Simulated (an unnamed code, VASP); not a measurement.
# LiGaO4: VASP beside the unnamed code

```xyz
6
Lattice="3.1633 0.0000 0.0000 0.0000 3.1633 0.0000 0.0000 0.0000 5.6913" Properties=species:S:1:pos:R:3 pbc="T T T"
Li    0.0000    0.0000    0.0000
Ga    1.5817    1.5817    2.8456
O     1.5817    0.0000    1.5045
O     0.0000    1.5817    4.1868
O     1.5817    0.0000    4.1868
O     0.0000    1.5817    1.5045
```

Alike in both runs: task relaxation of cell and atoms; functional PBE; k mesh 12 × 12 × 8; occupations gaussian, width 0.1 eV; no spin polarisation.

```csv
,VASP,unnamed code
version,VASP 6.6.1,unnamed code
potentials or method,"VASP PAW PBE potentials, release 64 (Li_sv, Ga_d, O)","scalar-relativistic, plane waves, PAW"
plane-wave cutoff (eV),600,420
valence electrons in the cell,40,40
```

|  | VASP | unnamed code | unnamed code less VASP |
| --- | --- | --- | --- |
| gap on the k mesh at the Fermi level, each at its own relaxed structure (eV) | none | none | - |
| relaxed volume (Å³/atom) | 9.48 | 9.49 | +0.010 |
| relaxed length of the cell vector where the two differ most in proportion (Å) | 5.691 | 5.694 | +0.0028 |

A gap of «none» marks a metal or a gap that the smearing closes.

Noted on VASP's run: the cutoff is under 1.25 times that of the potentials, so the pressure is a little rough.

How long it took:

|  | VASP | unnamed code |
| --- | --- | --- |
| wall time | not given | 32 s |
| run on | 1 core | 1 thread |
| processor | Intel Xeon Platinum 8259CL (Skylake/Cascade Lake) | Arm Neoverse V1 |
| launch command | `mpirun -np 1 vasp_std > vasp.out` | `dft run input.yaml --threads 1 --pin off --max-ram 2048MiB --backend cpu --events-out ev --progress --plain --runs-dir out` |

Each time is that of a single run on a host shared with other jobs, which can slow it. The unnamed code's time covers its whole relaxation, of 3 steps. The unnamed code was a development build.
